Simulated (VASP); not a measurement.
A run of VASP 6.6.1 is set up as follows.

INCAR

```
SYSTEM = SiC
ALGO     = Normal         ! electronic algorithm
EDIFF    = 1E-6           ! SCF threshold, eV
ENCUT    = 600            ! plane-wave cutoff, eV
GGA      = PE             ! functional
GGA_COMPAT= .False.      
ISIF     = 2              ! what is computed and relaxed
ISMEAR   = 0              ! smearing method
LASPH    = .True.         ! aspherical terms in the spheres
LCHARG   = .False.        ! write CHGCAR
LREAL    = .False.        ! projectors in reciprocal space
LWAVE    = .False.        ! write WAVECAR
NBANDS   = 26             ! bands
NELM     = 120            ! most SCF steps
PREC     = Accurate       ! precision mode
SIGMA    = 0.05           ! smearing width, eV
```

The input KPOINTS:

```
k-points
0
Gamma
  12 12 4
  0 0 0
```

Contents of POSCAR:

```
SiC
1.0
    2.7846587266      0.0000000000      0.0000000000
   -1.3923293633      2.6795391090      0.0000000000
    0.0000000000      0.0000000000      9.8931611302
Si C
4 4
Direct
    0.6666666667      0.3333333333      0.9378436843
    0.3333333333      0.6666666667      0.4378436843
    0.0000000000      0.0000000000      0.6878989045
    0.0000000000      0.0000000000      0.1878989045
    0.6666666667      0.3333333333      0.7498087506
    0.3333333333      0.6666666667      0.2498087506
    0.0000000000      0.0000000000      0.5004476606
    0.0000000000      0.0000000000      0.0004476606
```

Potentials or basis: VASP PAW PBE potentials, release 64 (Si, C).

Run with:

```sh
$ cat potpaw_PBE.64/Si/POTCAR potpaw_PBE.64/C/POTCAR > POTCAR
$ mpirun -np 1 vasp_std > vasp.out
```

Question: What does it give for the largest force?

Answer: 1.674 eV/Å.

Question: Estimate the pressure.

Answer: 37.2 GPa.

Question: What does it give for the band gap on the k mesh?

Answer: 1.47 eV (least direct gap 2.35 eV).

Forces on the atoms (eV/Å):
```
Si   0.000  1.292 -0.634
Si   0.000 -1.292 -0.634
Si   0.000 -1.255 -0.627
Si   0.000  1.255 -0.627
C    0.000  1.544  0.648
C    0.000 -1.544  0.648
C    0.000  1.236  0.613
C    0.000 -1.236  0.613
```

Caveat: the cell differs from its parent crystal (normal strain along x -0.1000, normal strain along z -0.0233); the stress differs along the axes, from 13 to 78 GPa; forces of over 1 eV/Å act on the atoms, so gaps and moduli don't describe the material at rest. A k mesh can miss the band edges.

Cost: the PBE single point behind this (8 atoms in its input) took 4.7 min of wall time on one MPI rank of virtual AMD Turin. The host was shared with other jobs.
